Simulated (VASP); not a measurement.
Crystal: Li3ZrN2.

```
CELL_PARAMETERS angstrom
4.10059 0.00000 0.00000
0.00000 4.10059 0.00000
0.00000 0.00000 4.42957
ATOMIC_POSITIONS crystal
Li 0.50000 0.00000 0.00000
Li 0.00000 0.50000 0.00000
Li 0.00000 0.00000 0.00000
Zr 0.00000 0.00000 0.50000
N 0.50000 0.00000 0.50000
N 0.00000 0.50000 0.50000
```

The cell was generated, and may not be a known phase.

| Quantity | Value |
| --- | --- |
| Program | VASP 6.6.1 |
| Task | relaxation of cell and atoms |
| Functional | PBE |
| Potentials or basis | VASP PAW PBE potentials, release 64 (Li_sv, Zr_sv, N) |
| Cutoff | 750 eV |
| k mesh | 3 × 3 × 3 |
| Occupations | gaussian, width 0.15 eV |
| Spin | no spin polarisation |

At the start: pressure 24.9 GPa; volume 12.41 Å³/atom.

Question: Where does the relaxation end?

Answer: Over 6 steps the energy falls by 221.0 meV/atom and the volume is 15.93 Å³/atom (+28.3 %); space group P4/mmm (No. 123, to 0.1 Å) before and after.

The path:
```tsv
step	energy change (eV)	largest force (eV/Å)	pressure (GPa)	volume (Å³)
1	0.0000	0.0000	24.92	74.48
2	-1.2254	0.0000	-2.17	97.25
3	-1.2638	0.0000	0.78	92.94
4	-1.2638	0.0000	0.48	93.34
5	-1.3200	0.0000	-0.03	94.84
6	-1.3261	0.0000	-0.20	95.59
```

Final structure:
```xyz
6
Lattice="4.4346 0.0000 0.0000 0.0000 4.4346 0.0000 0.0000 0.0000 4.8608" Properties=species:S:1:pos:R:3 pbc="T T T"
Li    2.2173    0.0000    0.0000
Li    0.0000    2.2173    0.0000
Li    0.0000    0.0000    0.0000
Zr    0.0000    0.0000    2.4304
N     2.2173    0.0000    2.4304
N     0.0000    2.2173    2.4304
```

Caveat: the k points lie up to 0.47 Å⁻¹ apart in the final cell, too coarse for converged energies and pressures of a metal; the volume moved by over 15 % at a fixed basis, so the end points are rough.

Timing: the PBE cell relaxation behind this (6 atoms in its input) took 2.1 min on one MPI rank of Intel Xeon 8481C. Launch command: `mpirun -np 1 vasp_std > vasp.out`. The host was shared with other jobs.
